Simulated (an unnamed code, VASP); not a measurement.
One calculation of TaN, two programs

```
Ta N
1.0
     0.03550    2.36651    2.36651
     2.40200    0.00000    2.40200
     2.36651    2.36651    0.03550
Ta N
1 1
Direct
  0.00000 0.00000 0.00000
  0.25000 0.25000 0.25000
```

Change from the starting cell: strain e5 = +0.03, atoms carried along.

Alike in both runs: task single point; functional r2SCAN; k mesh 12 × 12 × 12; occupations gaussian, width 0.05 eV; collinear spin.

```csv
,VASP,unnamed code
version,VASP 6.6.1,unnamed code
potentials or method,"VASP PAW PBE potentials, release 64 (Ta_pv, N)","scalar-relativistic, plane waves, PAW"
plane-wave cutoff (eV),660,500
valence electrons in the cell,16,18
```

|  | VASP | unnamed code | unnamed code less VASP |
| --- | --- | --- | --- |
| gap on the k mesh at the Fermi level (eV) | none | none | - |
| pressure (GPa) | 1.4 | 0.3 | -1.15 |
| traceless stress, the component that is largest in VASP (GPa) | -4.00 | -3.89 | +0.110 |
| rms of the force components (eV/Å) | 0.214 | 0.202 | -0.0119 |
| net moment per atom (μB) | 0.00 | 0.00 | 0.000 |

VASP's potentials were made for PBE, not for r2SCAN. Atom by atom the forces differ by 0.012 eV/Å (rms over components). A gap of «none» marks a metal or a gap that the smearing closes. VASP's potentials hold 16 valence electrons a cell and the unnamed code's 18, so a difference there can come from the potentials and not from the codes. The unnamed code's warnings: seeded moment not kept, stability check not made.

Spin-orbit coupling is off throughout.

Time and hardware:

- unnamed code: 48 s of wall time on 2 threads of an Arm Neoverse V2, started by `dft run input.yaml --threads 2 --pin off --max-ram 2662MiB --backend cpu --events-out ev --progress --plain --runs-dir out`.

Each run was timed once on a shared host, so it is rough. A time includes anything else that the run computed. The unnamed code was a development build. These times show the scale of the cost.
